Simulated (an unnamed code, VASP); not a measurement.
## Two plane-wave programs on TiS2

POSCAR

```
TiS2
1.0
    3.3764955207      0.0000000000      0.0000000000
   -1.6882477604      2.9241308967      0.0000000000
    0.0000000000      0.0000000000      5.7690362124
Ti S
1 2
Direct
    0.0000000000      0.0000000000      0.0000000000
    0.3333333333      0.6666666667      0.2460178199
    0.6666666667      0.3333333333      0.7539821801
```

The input INCAR.step1:

```
SYSTEM = TiS2
ALGO = Normal
EDIFF = 1E-5
ENCUT = 400
GGA = PE
GGA_COMPAT = .False.
ISIF = 2
ISMEAR = -1
LASPH = .True.
LCHARG = .False.
LREAL = .False.
LWAVE = .True.
NBANDS = 19
NELM = 120
PREC = Accurate
SIGMA = 0.02
```

The input INCAR.step2:

```
SYSTEM = TiS2
ALGO = Normal
EDIFF = 1E-6
ENCUT = 400
GGA = PE
GGA_COMPAT = .False.
HFSCREEN = 0.2079
ISIF = 2
ISMEAR = -1
ISTART = 1
LASPH = .True.
LCHARG = .False.
LHFCALC = .True.
LREAL = .False.
LWAVE = .False.
NBANDS = 19
NELM = 120
PREC = Accurate
PRECFOCK = Normal
SIGMA = 0.02
```

Contents of KPOINTS:

```
k-points
0
Gamma
  6 6 4
  0 0 0
```

Input for the unnamed code:

```yaml
crystal:
  lattice:
    - [3.3764955207, 0.0, 0.0]
    - [-1.6882477604, 2.9241308967, 0.0]
    - [0.0, 0.0, 5.7690362124]
  atoms:
    - { symbol: Ti, position: [0.0, 0.0, 0.0] }
    - { symbol: S, position: [0.3333333333, 0.6666666667, 0.2460178199] }
    - { symbol: S, position: [0.6666666667, 0.3333333333, 0.7539821801] }
kpoints:
  mp_grid: { grid: [6, 6, 4] }
  band_path:
    path:
      - [0.0, 0.0, 0.0]
      - [0.5, 0.0, 0.0]
      - [0.3333333333, 0.3333333333, 0.0]
      - [0.0, 0.0, 0.5]
      - [0.5, 0.0, 0.5]
      - [0.3333333333, 0.3333333333, 0.5]
    npoints: 1
hamiltonian:
  xc: hse06
scf:
  occupations: { method: fermi_dirac, width: 0.02 }
  n_extra_bands: 4
output:
  forces: true
  stress: true
  eigenvalues: true
```

Change from the starting cell: epitaxial_xy strain -1.0%.

Alike in both runs: task single point; functional HSE06; k mesh 6 × 6 × 4; occupations fermi-dirac, width 0.02 eV; no spin polarisation.

```csv
,VASP,unnamed code
version,VASP 6.6.1,unnamed code
potentials or method,"VASP PAW PBE potentials, release 64 (Ti_sv, S)","plane waves, PAW"
plane-wave cutoff (eV),400,420
valence electrons in the cell,24,24
```

The unnamed code gave:

| Property | Result |
| --- | --- |
| pressure (GPa) | 1.3 |
| traceless stress, the component that is largest in VASP (GPa) | -1.12 |
| rms of the force components (eV/Å) | 0.118 |

Question: Which values does VASP return?

Answer: Pressure (GPa): 0.9; traceless stress, the component that is largest in VASP (GPa): -1.06; rms of the force components (eV/Å): 0.117.

Atom by atom the forces differ by 0.001 eV/Å (rms over components). With one functional, cell and mesh, what is left measures potentials, basis and numerics. The unnamed code's warnings: stress exchange threshold loose, stress scf threshold loose.
